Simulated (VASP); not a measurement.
A run of VASP 6.6.1:

The input INCAR:

```
SYSTEM = CuSi16
ALGO = Normal
EDIFF = 1E-6
ENCUT = 520
GGA = PE
ISIF = 2
ISMEAR = 0
IVDW = 12
LASPH = .True.
LCHARG = .False.
LREAL = Auto
LWAVE = .False.
NBANDS = 52
NELECT = 74.0
NELM = 60
PREC = Accurate
SIGMA = 0.05
```

File KPOINTS:

```
k-points
0
Gamma
  2 2 2
  0 0 0
```

The input POSCAR:

```
CuSi16
1.0
    0.0000000000      5.4300000000      5.4300000000
    5.4300000000      0.0000000000      5.4300000000
    5.4300000000      5.4300000000      0.0000000000
Si Cu
16 1
Direct
   -0.0006822284      0.0093500000     -0.0050264273
    0.1241779926      0.1157162983      0.1362910681
    0.0110130755     -0.0335388582      0.5118412523
    0.1316071823      0.1170009208      0.6228044199
   -0.0117979742      0.4969429098      0.0269935543
    0.1275985267      0.6349197053      0.1238799263
    0.0028013812      0.5070115101      0.4983551565
    0.1242529466      0.5950870166      0.6565415285
    0.4967220074      0.0093468692     -0.0049866483
    0.6269943831      0.1355006446      0.1109063536
    0.5032462247      0.0114756906      0.4823707182
    0.6288517495      0.1170009208      0.6228604052
    0.5003772560      0.5093245856     -0.0097076427
    0.6139061694      0.6349194291      0.1239457643
    0.4919635359      0.5070565378      0.4984314917
    0.6231456722      0.6368434622      0.6170872928
    0.8646420810      0.3367536832      0.4340588398
```

Potentials or basis: VASP PAW PBE potentials, release 64 (Si, Cu).

Run with:

```sh
$ cat potpaw_PBE.64/Si/POTCAR potpaw_PBE.64/Cu/POTCAR > POTCAR
$ mpirun -np 1 vasp_std > vasp.out
```

Hardware: 1 thread of Intel Xeon 8259CL, with other jobs on the host.

Task: How long does it take, and how much memory?

Result: Run time: 7.1 min on 1 thread of Intel Xeon 8259CL (shared host), peak memory 0.49 GiB. Counts: scf iterations 20, k points 8.
